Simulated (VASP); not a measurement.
# Sn (Fd-3m) in VASP: notebook

Runs on Sn. Level: PBE. Tasks: single point.

All numbers are computed with VASP 6.6.1; they aren't measurements. Logs are shortened: lines on timing, memory, paths and dates and some standing lists are left out, and cuts for length are marked.

### 1 The cell of the first run

The structure is cubic, space group Fd-3m (No. 227). The conventional cell has a = 6.521 Å, b = 6.521 Å, c = 6.521 Å, α = 90.00°, β = 90.00°, γ = 90.00°. Within 3.7 Å of Sn (site symmetry -43m) lie 4 Sn at 2.82 Å.

### 2 Single point, PBE (volume scaled by 0.9405)

File INCAR:

```
SYSTEM = Sn
ALGO = Normal ; EDIFF = 1E-6
ENCUT = 520 ; GGA = PE
ISIF = 2 ; ISMEAR = -1
LASPH = .TRUE. ; LCHARG = .TRUE.
LELF = .TRUE. ; LREAL = .FALSE.
LVHAR = .TRUE. ; LWAVE = .FALSE.
NBANDS = 21 ; NELM = 100
PREC = Accurate ; SIGMA = 0.05
```

File KPOINTS:

```
k-points
0
G
  9 9 9
  0 0 0
```

File POSCAR:

```
Sn
1.0
    0.0000000000      3.2604978867      3.2604978867
    3.2604978867      0.0000000000      3.2604978867
    3.2604978867      3.2604978867      0.0000000000
Sn
2
Direct
    0.0000000000      0.0000000000      0.0000000000
    0.2500000000      0.2500000000      0.2500000000
```

Potentials or basis: VASP PAW PBE potentials, release 64 (Sn_d).

Command:

```sh
cat potpaw_PBE.64/Sn_d/POTCAR > POTCAR
mpirun -np 1 vasp_std > vasp.out
```

OUTCAR:

```text
SYSTEM = Sn
   EDIFF = 1E-6
   ENCUT = 520
   GGA = PE
   ISIF = 2
   ISMEAR = -1
   LASPH = .TRUE.
   LREAL = .FALSE.
   NELM = 100
   PREC = Accurate

 ion  position               nearest neighbor table
   1  0.000  0.000  0.000-   2 2.82   2 2.82   2 2.82   2 2.82
   2  0.250  0.250  0.250-   1 2.82   1 2.82   1 2.82   1 2.82

  LATTYP: Found a face centered cubic cell.
 ALAT       =     6.5209957734

  Lattice vectors:

 A1 = (   0.0000000000,   3.2604978867,   3.2604978867)
 A2 = (   3.2604978867,   0.0000000000,   3.2604978867)
 A3 = (   3.2604978867,   3.2604978867,   0.0000000000)

Analysis of symmetry for initial positions (statically):
=====================================================================
 Subroutine PRICEL returns:
 Original cell was already a primitive cell.

 Routine SETGRP: Setting up the symmetry group for a
 face centered cubic supercell.

 Subroutine GETGRP returns: Found 48 space group operations
 (whereof 24 operations were pure point group operations)
 out of a pool of 48 trial point group operations.

The static configuration has the point symmetry T_d .
 The point group associated with its full space group is O_h .

Analysis of symmetry for dynamics (positions and initial velocities):
=====================================================================
 Subroutine PRICEL returns:
 Original cell was already a primitive cell.

 Routine SETGRP: Setting up the symmetry group for a
 face centered cubic supercell.

 Subroutine GETGRP returns: Found 48 space group operations
 (whereof 24 operations were pure point group operations)
 out of a pool of 48 trial point group operations.

The dynamic configuration has the point symmetry T_d .
 The point group associated with its full space group is O_h .

 Subroutine INISYM returns: Found 48 space group operations
 (whereof 24 operations are pure point group operations),
 and found     1 'primitive' translations

----------------------------------------------------------------------------------------

                                     Primitive cell

  volume of cell :      69.3237

  direct lattice vectors                    reciprocal lattice vectors
     0.000000000  3.260497887  3.260497887    -0.153350812  0.153350812  0.153350812
     3.260497887  0.000000000  3.260497887     0.153350812 -0.153350812  0.153350812
     3.260497887  3.260497887  0.000000000     0.153350812  0.153350812 -0.153350812

  length of vectors
     4.611040331  4.611040331  4.611040331     0.265611399  0.265611399  0.265611399

  position of ions in fractional coordinates (direct lattice)
     0.000000000  0.000000000  0.000000000
     0.250000000  0.250000000  0.250000000

  ion indices of the primitive-cell ions
   primitive index   ion index
                 1           1
                 2           2

----------------------------------------------------------------------------------------

 KPOINTS: k-points

Automatic generation of k-mesh.
 Grid dimensions read from file:
 generate k-points for:    9    9    9

 Generating k-lattice:

  Cartesian coordinates                     Fractional coordinates (reciprocal lattice)
    -0.017038979  0.017038979  0.017038979     0.111111111  0.000000000  0.000000000
     0.017038979 -0.017038979  0.017038979     0.000000000  0.111111111  0.000000000
     0.017038979  0.017038979 -0.017038979     0.000000000  0.000000000  0.111111111

  Length of vectors
     0.029512378  0.029512378  0.029512378

  Shift w.r.t. Gamma in fractional coordinates (k-lattice)
     0.000000000  0.000000000  0.000000000

 Subroutine IBZKPT returns following result:
 ===========================================

 Found     35 irreducible k-points:

 Following reciprocal coordinates:
            Coordinates               Weight
  0.000000  0.000000  0.000000      1.000000
  0.111111  0.000000  0.000000      8.000000
  0.222222  0.000000  0.000000      8.000000
  0.333333  0.000000  0.000000      8.000000
  0.444444  0.000000  0.000000      8.000000
  0.111111  0.111111  0.000000      6.000000
[... 16 lines left out ...]
 -0.333333  0.333333  0.000000     12.000000
  0.444444  0.444444  0.000000      6.000000
 [... further k-points ...]
   k-points           NKPTS =     35   k-points in BZ     NKDIM =     35   number of bands    NBANDS=     21
   number of dos      NEDOS =    301   number of ions     NIONS =      2
   total plane-waves  NPLWV =  46656
   dimension x,y,z NGX =    36 NGY =   36 NGZ =   36
   dimension x,y,z NGXF=    72 NGYF=   72 NGZF=   72
   ions per type =               2
   NGX,Y,Z   is equivalent  to a cutoff of  12.98, 12.98, 12.98 a.u.
   NGXF,Y,Z  is equivalent  to a cutoff of  25.96, 25.96, 25.96 a.u.
 SYSTEM =  Sn
   PREC   = accura    normal or accurate (medium, high low for compatibility)
   ISTART =      0    job   : 0-new  1-cont  2-samecut
   ICHARG =      2    charge: 1-file 2-atom 10-const
   ISPIN  =      1    spin polarized calculation?
   LNONCOLLINEAR =      F non collinear calculations
   LSORBIT =      F    spin-orbit coupling
   LASPH  =      T    aspherical Exc in radial PAW
   ENCUT  =  520.0 eV  38.22 Ry    6.18 a.u.   8.57  8.57  8.57*2*pi/ulx,y,z
   NELM   =    100;   NELMIN=  2; NELMDL= -5     # of ELM steps
   EDIFF  = 0.1E-05   stopping-criterion for ELM
   LREAL  =      F    real-space projection
   EDIFFG = 0.1E-04   stopping-criterion for IOM
   NSW    =      0    number of steps for IOM
   IBRION =     -1    ionic relax: 0-MD 1-quasi-New 2-CG
   NFREE  =      0    steps in history (QN), initial steepest desc. (CG)
   ISIF   =      2    stress and relaxation
   ISYM   =      2    0-nonsym 1-usesym 2-fastsym
   POTIM  = 0.5000    time-step for ionic-motion
   TEBEG  =    0.0;   TEEND  =   0.0 temperature during run
   PSTRESS=    0.0 pullay stress
   NELECT =      28.0000    total number of electrons
   NUPDOWN=      -1.0000    fix difference up-down
   EMIN   =  10.00;   EMAX   =-10.00  energy-range for DOS
   EFERMI =   0.00;   METHOD = LEGACY
   ISMEAR =    -1;   SIGMA  =   0.05  broadening in eV -4-tet -1-fermi 0-gaus
   EFERMI_NEDOS =   21; number of points for ismear=-14 and -15
   IALGO  =     38    algorithm
   IMIX   =      4    mixing-type and parameters
     AMIX     =   0.40;   BMIX     =  1.00
     AMIX_MAG =   1.60;   BMIX_MAG =  1.00
  volume/ion in A,a.u.               =      34.66       233.91
  Fermi-wavevector in a.u.,A,eV,Ry     =   1.210134  2.286822 19.924714  1.464425
  Thomas-Fermi vector in A             =   2.345690
   LORBIT       =      0    0 simple, 1 ext, 2 COOP (PROOUT), +10 PAW based schemes
   GGA     = PE    functional components
   LHFCALC =     F    Hartree Fock is set to
   AEXX    =    0.0000 exact exchange contribution
   IVDW    =     0    specifies the selected vdW correction
   LEPSILON=     F    determine dielectric tensor
   LRPA    =     F    only Hartree local field effects (RPA)
 non-spin polarized calculation
  energy-cutoff  :      520.00
  volume of cell :       69.32
 maximum number of plane-waves:      1893
   NGX = 17   NGY = 17   NGZ = 17

 number of electron      27.9999991 magnetization

 Free energy of the ion-electron system (eV)
  ---------------------------------------------------
  ext. energy  EPLUGINS =         0.00000000
  ---------------------------------------------------
  free energy    TOTEN  =        -7.65701528 eV

  energy without entropy =       -7.65496208  energy(sigma->0) =       -7.65598868

 E-fermi :   5.4615     XC(G=0):  -8.8118

 val. band max:        5.3471792710   @ k =   0.1111   0.0000   0.0000
 cond. band min:       5.4742362035   @ k =   0.4444   0.0000   0.0000
 fundamental gap:      0.1270569325
 Fermi energy:         5.4614922065

 k-point     1 :       0.0000    0.0000    0.0000
  band No.  band energies     occupation
      1     -16.1663      2.00000
      2     -16.1663      2.00000
      3     -16.1663      2.00000
      4     -16.1086      2.00000
      5     -16.1086      2.00000
      6     -15.8113      2.00000
[... 13 lines left out ...]
     20      13.4157      0.00000
     21      13.4157      0.00000

 k-point     2 :       0.1111    0.0000    0.0000
  band No.  band energies     occupation
      1     -16.1749      2.00000
      2     -16.1749      2.00000
      3     -16.1634      2.00000
      4     -16.0966      2.00000
      5     -16.0966      2.00000
      6     -15.8303      2.00000
[... 13 lines left out ...]
     20      12.6465      0.00000
     21      12.6465      0.00000

 k-point     3 :       0.2222    0.0000    0.0000
  band No.  band energies     occupation
      1     -16.1881      2.00000
      2     -16.1881      2.00000
      3     -16.1559      2.00000
      4     -16.0755      2.00000
      5     -16.0755      2.00000
      6     -15.8503      2.00000
[... 13 lines left out ...]
     20      12.3131      0.00000
     21      12.3131      0.00000

 k-point     4 :       0.3333    0.0000    0.0000
  band No.  band energies     occupation
      1     -16.1969      2.00000
      2     -16.1969      2.00000
      3     -16.1470      2.00000
      4     -16.0590      2.00000
      5     -16.0590      2.00000
      6     -15.8635      2.00000
[... 13 lines left out ...]
     20      12.7972      0.00000
     21      12.7972      0.00000

 k-point     5 :       0.4444    0.0000    0.0000
  band No.  band energies     occupation
      1     -16.2007      2.00000
      2     -16.2007      2.00000
      3     -16.1410      2.00000
      4     -16.0513      2.00000
      5     -16.0513      2.00000
      6     -15.8691      2.00000
[... 13 lines left out ...]
     20      13.8866      0.00000
     21      13.8866      0.00000
[... 382 lines left out ...]
     20      14.8265      0.00000
     21      15.2080      0.00000

 k-point    22 :      -0.4444    0.3333    0.0000
  band No.  band energies     occupation
      1     -16.2336      2.00000
      2     -16.2149      2.00000
      3     -16.0919      2.00000
      4     -16.0074      2.00000
      5     -15.9848      2.00000
      6     -15.9477      2.00000
[... 13 lines left out ...]
     20      14.0203      0.00000
     21      15.7437      0.00000

 k-point    23 :      -0.3333    0.3333    0.0000
  band No.  band energies     occupation
      1     -16.2380      2.00000
      2     -16.2158      2.00000
      3     -16.0850      2.00000
      4     -15.9894      2.00000
      5     -15.9819      2.00000
      6     -15.9611      2.00000
[... 13 lines left out ...]
     20      12.8352      0.00000
     21      16.1049      0.00000

 k-point    24 :       0.4444    0.4444    0.0000
  band No.  band energies     occupation
      1     -16.2145      2.00000
      2     -16.2145      2.00000
      3     -16.1118      2.00000
      4     -16.0551      2.00000
      5     -15.9809      2.00000
      6     -15.9279      2.00000
[... 13 lines left out ...]
     20      15.2965      0.00000
     21      15.6191      0.00000

 [... further k-points ...]
[... 5 lines left out ...]
  --------------------------------------------------------------------------------------
  -------------------------------------------------------------------------------------
  Total        1.0735192      1.0735192      1.0735192      0.0000000      0.0000000     -0.0000000
  in kB       24.8106777     24.8106777     24.8106777      0.0000000      0.0000000     -0.0000000
  external PRESSURE =      24.8106777 kB  Pullay stress =       0.0000000 kB

 VOLUME and BASIS-vectors are now :
 -----------------------------------------------------------------------------
  energy-cutoff  :      520.00
  volume of cell :       69.32
      direct lattice vectors                 reciprocal lattice vectors
     0.000000000  3.260497887  3.260497887    -0.153350812  0.153350812  0.153350812
     3.260497887  0.000000000  3.260497887     0.153350812 -0.153350812  0.153350812
     3.260497887  3.260497887  0.000000000     0.153350812  0.153350812 -0.153350812

 POSITION                                       TOTAL-FORCE (eV/Angst)
 -----------------------------------------------------------------------------------
      0.00000      0.00000      0.00000         0.000000      0.000000      0.000000
      1.63025      1.63025      1.63025        -0.000000     -0.000000     -0.000000
 -----------------------------------------------------------------------------------
    total drift:                                0.000000      0.000000      0.000000

  FREE ENERGIE OF THE ION-ELECTRON SYSTEM (eV)
  ---------------------------------------------------
  free  energy   TOTEN  =        -7.6570152848 eV

  energy  without entropy=       -7.6549620760  energy(sigma->0) =       -7.65598868
```

Run time: 28 s. Hardware: 1 thread of Intel Xeon 6975P-C (Granite Rapids), shared host; peak memory 0.22 GiB.

What came out:

| Quantity | Value |
| --- | --- |
| Free energy | -7.6570 eV |
| Pressure | 2.5 GPa |
| Band gap on the k mesh | zero (band 14 reaches 5.58 eV, above the bottom of band 15 at 5.47 eV) |

Caveat: spin-orbit coupling is left out, which moves the levels of the heavy elements.

(Part 1 of 2 ends here.)
